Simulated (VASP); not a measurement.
# Rb (Fm-3m) in VASP: relaxation of cell and atoms with PBEsol

Aim: the relaxation of cell and atoms of Rb with PBEsol.

All numbers are computed with VASP 6.6.1; they aren't measurements. Logs are shortened: lines on timing, memory, paths and dates and some standing lists are left out, and cuts for length are marked.

## (1) The cell of the first run

The structure is cubic, space group Fm-3m (No. 225). The conventional cell has a = 7.065 Å, b = 7.065 Å, c = 7.065 Å, α = 90.00°, β = 90.00°, γ = 90.00°.

This isn't the form of Rb at room conditions, which is bcc.

## (2) Relaxation of cell and atoms, PBEsol, target pressure -0.043 GPa, at which the enthalpy is minimised

The input, INCAR:

```
SYSTEM = Rb
ALGO = Normal ; EDIFF = 1E-7
EDIFFG = -0.005 ; ENCUT = 500
GGA = PS ; GGA_COMPAT = .False.
IBRION = 2 ; ISIF = 3
ISMEAR = -1 ; LASPH = .True.
LCHARG = .False. ; LREAL = .False.
LWAVE = .False. ; NELM = 120
NELMIN = 4 ; NSW = 60
PREC = Accurate ; PSTRESS = -0.42999999999999994
SIGMA = 0.1
```

The input, KPOINTS:

```
k-points
0
Gamma
  10 10 10
  0 0 0
```

The input, POSCAR:

```
Rb
1.0
    0.0000000000      3.5323430317      3.5323430317
    3.5323430317      0.0000000000      3.5323430317
    3.5323430317      3.5323430317      0.0000000000
Rb
1
Direct
    0.0000000000      0.0000000000      0.0000000000
```

Potentials or basis: VASP PAW PBE potentials, release 64 (Rb_sv).

On the command line:

```sh
$ cat potpaw_PBE.64/Rb_sv/POTCAR > POTCAR
$ mpirun -np 1 vasp_std > vasp.out
```

OUTCAR:

```text
SYSTEM = Rb
   EDIFF = 1E-7
   EDIFFG = -0.005
   ENCUT = 500
   GGA = PS
   IBRION = 2
   ISIF = 3
   ISMEAR = -1
   LASPH = .True.
   LREAL = .False.
   NELM = 120
   NELMIN = 4
   NSW = 60
   PREC = Accurate
   PSTRESS = -0.42999999999999994

 ion  position               nearest neighbor table
   1  0.000  0.000  0.000-

  LATTYP: Found a face centered cubic cell.
 ALAT       =     7.0646860634

  Lattice vectors:

 A1 = (   0.0000000000,   3.5323430317,   3.5323430317)
 A2 = (   3.5323430317,   0.0000000000,   3.5323430317)
 A3 = (   3.5323430317,   3.5323430317,   0.0000000000)

Analysis of symmetry for initial positions (statically):
=====================================================================
 Subroutine PRICEL returns:
 Original cell was already a primitive cell.

 Routine SETGRP: Setting up the symmetry group for a
 face centered cubic supercell.

 Subroutine GETGRP returns: Found 48 space group operations
 (whereof 48 operations were pure point group operations)
 out of a pool of 48 trial point group operations.

The static configuration has the point symmetry O_h .

Analysis of symmetry for dynamics (positions and initial velocities):
=====================================================================
 Subroutine PRICEL returns:
 Original cell was already a primitive cell.

 Routine SETGRP: Setting up the symmetry group for a
 face centered cubic supercell.

 Subroutine GETGRP returns: Found 48 space group operations
 (whereof 48 operations were pure point group operations)
 out of a pool of 48 trial point group operations.

The dynamic configuration has the point symmetry O_h .

 Subroutine INISYM returns: Found 48 space group operations
 (whereof 48 operations are pure point group operations),
 and found     1 'primitive' translations

----------------------------------------------------------------------------------------

                                     Primitive cell

  volume of cell :      88.1492

  direct lattice vectors                    reciprocal lattice vectors
     0.000000000  3.532343032  3.532343032    -0.141549107  0.141549107  0.141549107
     3.532343032  0.000000000  3.532343032     0.141549107 -0.141549107  0.141549107
     3.532343032  3.532343032  0.000000000     0.141549107  0.141549107 -0.141549107

  length of vectors
     4.995487422  4.995487422  4.995487422     0.245170244  0.245170244  0.245170244

  position of ions in fractional coordinates (direct lattice)
     0.000000000  0.000000000  0.000000000

  ion indices of the primitive-cell ions
   primitive index   ion index
                 1           1

----------------------------------------------------------------------------------------

 KPOINTS: k-points

Automatic generation of k-mesh.
 Grid dimensions read from file:
 generate k-points for:   10   10   10

 Generating k-lattice:

  Cartesian coordinates                     Fractional coordinates (reciprocal lattice)
    -0.014154911  0.014154911  0.014154911     0.100000000  0.000000000  0.000000000
     0.014154911 -0.014154911  0.014154911     0.000000000  0.100000000  0.000000000
     0.014154911  0.014154911 -0.014154911     0.000000000  0.000000000  0.100000000

  Length of vectors
     0.024517024  0.024517024  0.024517024

  Shift w.r.t. Gamma in fractional coordinates (k-lattice)
     0.000000000  0.000000000  0.000000000

 Subroutine IBZKPT returns following result:
 ===========================================

 Found     47 irreducible k-points:

 Following reciprocal coordinates:
            Coordinates               Weight
  0.000000  0.000000  0.000000      1.000000
  0.100000  0.000000  0.000000      8.000000
  0.200000  0.000000  0.000000      8.000000
  0.300000  0.000000  0.000000      8.000000
  0.400000  0.000000  0.000000      8.000000
  0.500000  0.000000  0.000000      4.000000
[... 16 lines left out ...]
  0.300000  0.300000  0.000000      6.000000
  0.400000  0.300000  0.000000     24.000000
 [... further k-points ...]
   k-points           NKPTS =     47   k-points in BZ     NKDIM =     47   number of bands    NBANDS=      8
   number of dos      NEDOS =    301   number of ions     NIONS =      1
   total plane-waves  NPLWV =  46656
   dimension x,y,z NGX =    36 NGY =   36 NGZ =   36
   dimension x,y,z NGXF=    72 NGYF=   72 NGZF=   72
   ions per type =               1
   NGX,Y,Z   is equivalent  to a cutoff of  11.98, 11.98, 11.98 a.u.
   NGXF,Y,Z  is equivalent  to a cutoff of  23.96, 23.96, 23.96 a.u.
 SYSTEM =  Rb
   PREC   = accura    normal or accurate (medium, high low for compatibility)
   ISTART =      0    job   : 0-new  1-cont  2-samecut
   ICHARG =      2    charge: 1-file 2-atom 10-const
   ISPIN  =      1    spin polarized calculation?
   LNONCOLLINEAR =      F non collinear calculations
   LSORBIT =      F    spin-orbit coupling
   LASPH  =      T    aspherical Exc in radial PAW
   ENCUT  =  500.0 eV  36.75 Ry    6.06 a.u.   9.11  9.11  9.11*2*pi/ulx,y,z
   NELM   =    120;   NELMIN=  4; NELMDL= -5     # of ELM steps
   EDIFF  = 0.1E-06   stopping-criterion for ELM
   LREAL  =      F    real-space projection
   EDIFFG = -.5E-02   stopping-criterion for IOM
   NSW    =     60    number of steps for IOM
   IBRION =      2    ionic relax: 0-MD 1-quasi-New 2-CG
   NFREE  =      1    steps in history (QN), initial steepest desc. (CG)
   ISIF   =      3    stress and relaxation
   ISYM   =      2    0-nonsym 1-usesym 2-fastsym
   POTIM  = 0.5000    time-step for ionic-motion
   TEBEG  =    0.0;   TEEND  =   0.0 temperature during run
   PSTRESS=   -0.4 pullay stress
   NELECT =       9.0000    total number of electrons
   NUPDOWN=      -1.0000    fix difference up-down
   EMIN   =  10.00;   EMAX   =-10.00  energy-range for DOS
   EFERMI =   0.00;   METHOD = LEGACY
   ISMEAR =    -1;   SIGMA  =   0.10  broadening in eV -4-tet -1-fermi 0-gaus
   EFERMI_NEDOS =   21; number of points for ismear=-14 and -15
   IALGO  =     38    algorithm
   IMIX   =      4    mixing-type and parameters
     AMIX     =   0.40;   BMIX     =  1.00
     AMIX_MAG =   1.60;   BMIX_MAG =  1.00
  volume/ion in A,a.u.               =      88.15       594.86
  Fermi-wavevector in a.u.,A,eV,Ry     =   0.765155  1.445933  7.965698  0.585462
  Thomas-Fermi vector in A             =   1.865214
   LORBIT       =      0    0 simple, 1 ext, 2 COOP (PROOUT), +10 PAW based schemes
   GGA     = PS    functional components
   LHFCALC =     F    Hartree Fock is set to
   AEXX    =    0.0000 exact exchange contribution
   IVDW    =     0    specifies the selected vdW correction
   LEPSILON=     F    determine dielectric tensor
   LRPA    =     F    only Hartree local field effects (RPA)
 conjugate gradient relaxation of ions
 non-spin polarized calculation
  energy-cutoff  :      500.00
  volume of cell :       88.15
 maximum number of plane-waves:      2252
   NGX = 19   NGY = 19   NGZ = 19

 number of electron       9.0000000 magnetization

 Free energy of the ion-electron system (eV)
  ---------------------------------------------------
  ext. energy  EPLUGINS =         0.00000000
  ---------------------------------------------------
  free energy    TOTEN  =        -1.03990640 eV

  energy without entropy =       -1.01032683  energy(sigma->0) =       -1.02511661

 E-fermi :   0.0010     XC(G=0):  -5.5998

 val. band max:       -0.0201867781   @ k =   0.5000   0.3000   0.1000
 cond. band min:       0.0774958433   @ k =   0.4000   0.4000   0.0000
 fundamental gap:      0.0976826214
 Fermi energy:         0.0010323230

 k-point     1 :       0.0000    0.0000    0.0000
  band No.  band energies     occupation
      1     -28.8173      2.00000
      2     -12.8622      2.00000
      3     -12.8622      2.00000
      4     -12.8622      2.00000
      5      -2.0023      2.00000
      6       3.6409      0.00000
      7       3.6409      0.00000
      8       3.6409      0.00000

 k-point     2 :       0.1000    0.0000    0.0000
  band No.  band energies     occupation
      1     -28.8169      2.00000
      2     -12.8726      2.00000
      3     -12.8636      2.00000
      4     -12.8636      2.00000
      5      -1.8873      2.00000
      6       3.3286      0.00000
      7       3.6899      0.00000
      8       3.6899      0.00000

 k-point     3 :       0.2000    0.0000    0.0000
  band No.  band energies     occupation
      1     -28.8157      2.00000
      2     -12.8997      2.00000
      3     -12.8673      2.00000
      4     -12.8673      2.00000
      5      -1.5534      2.00000
      6       2.6901      0.00000
      7       3.7428      0.00000
      8       3.7428      0.00000

 k-point     4 :       0.3000    0.0000    0.0000
  band No.  band energies     occupation
      1     -28.8144      2.00000
      2     -12.9326      2.00000
      3     -12.8718      2.00000
      4     -12.8718      2.00000
      5      -1.0326      1.99994
      6       1.9744      0.00000
      7       3.6358      0.00000
      8       3.6358      0.00000

 k-point     5 :       0.4000    0.0000    0.0000
  band No.  band energies     occupation
      1     -28.8133      2.00000
      2     -12.9588      2.00000
      3     -12.8754      2.00000
      4     -12.8754      2.00000
      5      -0.3840      1.95836
      6       1.2405      0.00001
      7       3.4871      0.00000
      8       3.4871      0.00000
[... 177 lines left out ...]
 k-point    22 :      -0.2000    0.2000    0.0000
  band No.  band energies     occupation
      1     -28.8139      2.00000
      2     -12.9274      2.00000
      3     -12.8918      2.00000
      4     -12.8713      2.00000
      5      -0.8556      1.99962
      6       2.1859      0.00000
      7       2.7682      0.00000
      8       3.9613      0.00000

 k-point    23 :       0.3000    0.3000    0.0000
  band No.  band energies     occupation
      1     -28.8134      2.00000
      2     -12.9293      2.00000
      3     -12.8876      2.00000
      4     -12.8876      2.00000
      5      -0.7278      1.99863
      6       2.2447      0.00000
      7       2.6913      0.00000
      8       4.0532      0.00000

 k-point    24 :       0.4000    0.3000    0.0000
  band No.  band energies     occupation
      1     -28.8125      2.00000
      2     -12.9434      2.00000
      3     -12.8953      2.00000
      4     -12.8920      2.00000
      5      -0.2661      1.87060
      6       1.9879      0.00000
      7       2.2960      0.00000
      8       4.1222      0.00000

 [... further k-points ...]

------------------------ aborting loop because EDIFF is reached ----------------------------------------

  FORCE on cell =-STRESS in cart. coord.  units (eV):
  Direction    XX          YY          ZZ          XY          YZ          ZX
  --------------------------------------------------------------------------------------
  -------------------------------------------------------------------------------------
  Total       -0.0240658     -0.0240658     -0.0240658     -0.0000000      0.0000000     -0.0000000
  in kB       -0.4374135     -0.4374135     -0.4374135     -0.0000000      0.0000000     -0.0000000
  external PRESSURE =      -0.0074135 kB  Pullay stress =      -0.4300000 kB

 VOLUME and BASIS-vectors are now :
 -----------------------------------------------------------------------------
  energy-cutoff  :      500.00
  volume of cell :       88.15
      direct lattice vectors                 reciprocal lattice vectors
     0.000000000  3.532343032  3.532343032    -0.141549107  0.141549107  0.141549107
     3.532343032  0.000000000  3.532343032     0.141549107 -0.141549107  0.141549107
     3.532343032  3.532343032  0.000000000     0.141549107  0.141549107 -0.141549107

 POSITION                                       TOTAL-FORCE (eV/Angst)
 -----------------------------------------------------------------------------------
      0.00000      0.00000      0.00000         0.000000      0.000000     -0.000000
 -----------------------------------------------------------------------------------
    total drift:                               -0.000000      0.000000      0.000000

  FREE ENERGIE OF THE ION-ELECTRON SYSTEM (eV)
  ---------------------------------------------------
  free  energy   TOTEN  =        -1.0399063997 eV

  energy  without entropy=       -1.0103268299  energy(sigma->0) =       -1.02511661

  enthalpy is  TOTEN    =        -1.0635643157 eV   P V=       -0.0236579160

 reached required accuracy - stopping structural energy minimisation
```

Run time: 17 s. Hardware: 1 thread of Intel Xeon (Emerald Rapids), shared host; peak memory 0.21 GiB.

Results:

| Item | Value |
| --- | --- |
| Free energy | -1.0399 eV |
| Pressure after relaxing | 0.0 GPa |
| Band gap on the k mesh | zero (an odd number of electrons rules out a gap without spin polarisation) |

Final structure:
```cif
data_structure
_symmetry_space_group_name_H-M 'P 1'
_symmetry_Int_Tables_number 1
_cell_length_a 4.9955
_cell_length_b 4.9955
_cell_length_c 4.9955
_cell_angle_alpha 60.000
_cell_angle_beta 60.000
_cell_angle_gamma 60.000
_cell_volume 88.15
loop_
_atom_site_label
_atom_site_type_symbol
_atom_site_fract_x
_atom_site_fract_y
_atom_site_fract_z
_atom_site_occupancy
Rb1 Rb 0.00000 0.00000 0.00000 1
```

Levels at points of the mesh, in eV from the Fermi level:
```
           k point  band 3  band 4  band 5  band 6  band 7  band 8
(0.00, 0.00, 0.00)  -12.86  -12.86   -2.00    3.64    3.64    3.64
(0.50, 0.00, 0.00)  -12.88  -12.88    0.14    0.69    3.43    3.43
(0.50, 0.50, 0.00)  -12.90  -12.90    0.63    1.46    1.83    4.60
```

Caveat: the cell is relaxed towards a set pressure, so the run minimises the enthalpy, not the energy; the PAW data sets were made with another functional, which shifts forces and pressure a little.

The gap in the log of VASP goes by the Fermi energy; the results here count the filled bands.